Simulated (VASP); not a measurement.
Input of a VASP 6.6.1 run:

INCAR

```
SYSTEM = SrNb
  ALGO = Normal
  EDIFF = 1E-7
  ENCUT = 520
  GGA = PE
  ISIF = 2
  ISMEAR = 0
  LASPH = .TRUE.
  LCHARG = .FALSE.
  LREAL = .FALSE.
  LWAVE = .FALSE.
  NBANDS = 31
  NELM = 80
  PREC = Accurate
  SIGMA = 0.2
```

KPOINTS

```
k-points
0
G
  5 5 5
  0 0 0
```

POSCAR

```
SrNb
1.0
   -2.6967815388      2.6967815388      3.6294944947
    2.6967815388     -2.6967815388      3.6294944947
    2.6967815388      2.6967815388     -3.6294944947
Sr Nb
2 2
Direct
    0.2500000000      0.7500000000      0.5000000000
    0.5000000000      0.5000000000      0.0000000000
    0.7500000000      0.2500000000      0.5000000000
    0.0000000000      0.0000000000      0.0000000000
```

Potentials or basis: VASP PAW PBE potentials, release 64 (Sr_sv, Nb_sv).

Launch:

```sh
$ cat potpaw_PBE.64/Sr_sv/POTCAR potpaw_PBE.64/Nb_sv/POTCAR > POTCAR
$ mpirun -np 1 vasp_std > vasp.out
```

Question: Estimate the band gap on the k mesh.

Answer: Zero (bands 23 and 24 overlap by 0.05 eV).

Question: What does it give for the pressure?

Answer: 0.0 GPa.

Stress tensor (GPa, compression positive):
```
-0.33  0.00  0.00
 0.00 -0.33  0.00
 0.00  0.00  0.57
```

Timing: the PBE single point behind this (4 atoms in its input) took 85 s of wall time on one MPI rank of Intel Xeon Platinum 8259CL (Skylake/Cascade Lake). The host was shared with other jobs, which can slow a run.
